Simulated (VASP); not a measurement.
A run of VASP 6.6.1 is set up as follows.

INCAR

```
SYSTEM = Rb
PREC = Accurate
ENCUT = 520
EDIFF = 1E-6
ISMEAR = 0
SIGMA = 0.15
LREAL = .False.
LASPH = .True.
NELM = 80
ALGO = Fast
ISIF = 2
LWAVE = .False.
LCHARG = .False.
GGA = PE
NBANDS = 10
```

Contents of KPOINTS:

```
Automatic mesh
0
Gamma
  12 12 12
  0 0 0
```

The input POSCAR:

```
Rb
1.0
   -2.8060000000      2.8165225000      2.8165225000
    2.8060000000     -2.7954775000      2.7954775000
    2.8060000000      2.7954775000     -2.7954775000
Rb
1
Direct
    0.0000000000      0.0000000000      0.0000000000
```

Potentials or basis: VASP PAW PBE potentials, release 64 (Rb_sv).

Command:

```console
$ cat potpaw_PBE.64/Rb_sv/POTCAR > POTCAR
$ mpirun -np 1 vasp_std > vasp.out
```

Q: Predict the pressure.

A: 0.1 GPa.

Q: Estimate the band gap on the k mesh.

A: Zero (an odd number of electrons rules out a gap without spin polarisation).

Caveat: the cell differs from its parent crystal (strain +0.0075 x Voigt [0, 0, 0, 1, 0, 0]).

Timing: the PBE single point behind this took 1.7 min (wall time) on one MPI rank of AMD EPYC 9R45 (Zen 5). The host was shared with other jobs.
